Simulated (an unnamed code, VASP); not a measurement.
# One calculation of BaTe, two programs

POSCAR

```
BaTe
1.0
   -0.0176619342      3.5323868426      3.5323868426
    3.5323868426     -0.0176619342      3.5323868426
    3.5147249084      3.5147249084      0.0000000000
Ba Te
1 1
Direct
    0.0000000000      0.0000000000      0.0000000000
    0.5000000000      0.5000000000      0.5000000000
```

INCAR.step1

```
SYSTEM = BaTe
ALGO = Normal
EDIFF = 1E-5
ENCUT = 400
GGA = PE
GGA_COMPAT = .False.
ISIF = 2
ISMEAR = 0
LASPH = .True.
LREAL = .False.
LWAVE = .True.
NBANDS = 15
NELM = 120
PREC = Accurate
SIGMA = 0.01
```

INCAR.step2

```
SYSTEM = BaTe
ALGO = Normal
EDIFF = 1E-6
ENCUT = 400
GGA = PE
GGA_COMPAT = .False.
HFSCREEN = 0.2079
ISIF = 2
ISMEAR = 0
ISTART = 1
LASPH = .True.
LCHARG = .True.
LELF = .True.
LHFCALC = .True.
LREAL = .False.
LVHAR = .True.
LWAVE = .False.
NBANDS = 15
NELM = 120
PREC = Accurate
PRECFOCK = Normal
SIGMA = 0.01
```

Contents of KPOINTS:

```
k-points
0
Gamma
  4 4 4
  0 0 0
```

Input for the unnamed code:

```yaml
crystal:
  lattice:
    - [-0.0176619342, 3.5323868426, 3.5323868426]
    - [3.5323868426, -0.0176619342, 3.5323868426]
    - [3.5147249084, 3.5147249084, 0.0]
  atoms:
    - { symbol: Ba, position: [0.0, 0.0, 0.0] }
    - { symbol: Te, position: [0.5, 0.5, 0.5] }
kpoints:
  mp_grid: { grid: [4, 4, 4] }
  band_path:
    path:
      - [0.0, 0.0, 0.0]
      - [0.5, 0.0, 0.5]
      - [0.625, 0.25, 0.625]
      - [0.375, 0.375, 0.75]
      - [0.5, 0.5, 0.5]
      - [0.5, 0.25, 0.75]
      - [0.5, 0.5, 0.0]
    npoints: 1
hamiltonian:
  xc: hse06
scf:
  occupations: { method: fixed }
  n_extra_bands: 4
output:
  forces: true
  stress: true
  eigenvalues: true
```

Change from the starting cell: shear_xy strain -1.0%.

Alike in both runs: task single point; functional HSE06; k mesh 4 × 4 × 4; no spin polarisation.

```csv
,VASP,unnamed code
version,VASP 6.6.1,unnamed code
potentials or method,"VASP PAW PBE potentials, release 64 (Ba_sv, Te)","plane waves, PAW"
plane-wave cutoff (eV),400,420
occupations,"gaussian, width 0.01 eV",fixed
valence electrons in the cell,16,26
```

The unnamed code gave:

| Property | Result |
| --- | --- |
| gap on the k mesh at the Fermi level (eV) | 2.33 |
| pressure (GPa) | -0.2 |
| traceless stress, the component that is largest in VASP (GPa) | 0.12 |

Task: What did VASP give for the same quantities?

Result: gap on the k mesh at the Fermi level (eV): 2.28; pressure (GPa): 0.0; traceless stress, the component that is largest in VASP (GPa): 0.12.

VASP's potentials hold 16 valence electrons a cell and the unnamed code's 26, so a difference there can come from the potentials and not from the codes. The unnamed code's warnings: stress exchange threshold loose, stress scf threshold loose.

Neither program's run includes spin-orbit coupling.

Cost of the runs:

|  | unnamed code | VASP |
| --- | --- | --- |
| wall time | 14 s | not given |
| run on | 4 threads | 1 core |
| processor | AMD EPYC 9R45 (Zen 5) | Intel Xeon Platinum 8488C (Sapphire Rapids) |
| launch command | `dft run input.yaml --threads 4 --pin off --max-ram 4608MiB --backend cpu --events-out ev --progress --plain --runs-dir out` | `mpirun -np 1 vasp_std > vasp.out` |

Each time is that of a single run on a shared host, so it is rough. A run may also have computed things that aren't shown. The unnamed code was a development build. These times show the scale of the cost.
